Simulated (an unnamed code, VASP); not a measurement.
# Two plane-wave programs on Cu12H

```xyz
13
Lattice="5.0378 0.0000 0.0000 0.0000 5.0378 0.0000 0.0000 0.0000 20.6623" Properties=species:S:1:pos:R:3 pbc="T T T"
Cu    1.2595    1.2595    4.0000
Cu    1.2595    3.7784    4.0000
Cu    3.7784    1.2595    4.0000
Cu    3.7784    3.7784    4.0000
Cu    0.0000    0.0000    5.7811
Cu    0.0000    2.5189    5.7811
Cu    2.5189    0.0000    5.7811
Cu    2.5189    2.5189    5.7811
Cu    1.2595    1.2595    7.5623
Cu    1.2595    3.7784    7.5623
Cu    3.7784    1.2595    7.5623
Cu    3.7784    3.7784    7.5623
H     2.5189    2.5189   10.6623
```

Alike in both runs: task single point; functional PBE; dispersion D3(BJ); k mesh 5 × 5 × 1; occupations gaussian, width 0.1 eV; no spin polarisation.

```csv
,VASP,unnamed code
version,VASP 6.6.1,unnamed code
potentials or method,"VASP PAW PBE potentials, release 64 (Cu, H)","scalar-relativistic, plane waves, PAW"
plane-wave cutoff (eV),520,420
valence electrons in the cell,133,229
```

|  | VASP | unnamed code | unnamed code less VASP |
| --- | --- | --- | --- |
| gap on the k mesh at the Fermi level (eV) | none | none | - |
| rms of the force components (eV/Å) | 0.156 | 0.150 | -0.0057 |

Atom by atom the forces differ by 0.015 eV/Å (rms over components). A gap of «none» marks a metal or a gap that the smearing closes. VASP's potentials hold 133 valence electrons a cell and the unnamed code's 229, so a difference there can come from the potentials and not from the codes.

Time and hardware:

|  | VASP | unnamed code |
| --- | --- | --- |
| wall time | not given | 25 s |
| run on | 1 core | 4 threads |
| processor | Intel Xeon 6975P-C (Granite Rapids) | Arm Neoverse V1 |
| launch command | `mpirun -np 1 vasp_std > vasp.out` | `dft run input.yaml --threads 4 --pin off --max-ram 12288MiB --backend cpu --events-out ev --progress --plain --runs-dir out` |

Each time is that of a single run on a host shared with other jobs, which can slow it. A run may also have computed things that aren't shown. The unnamed code was a development build. These times show the scale of the cost.
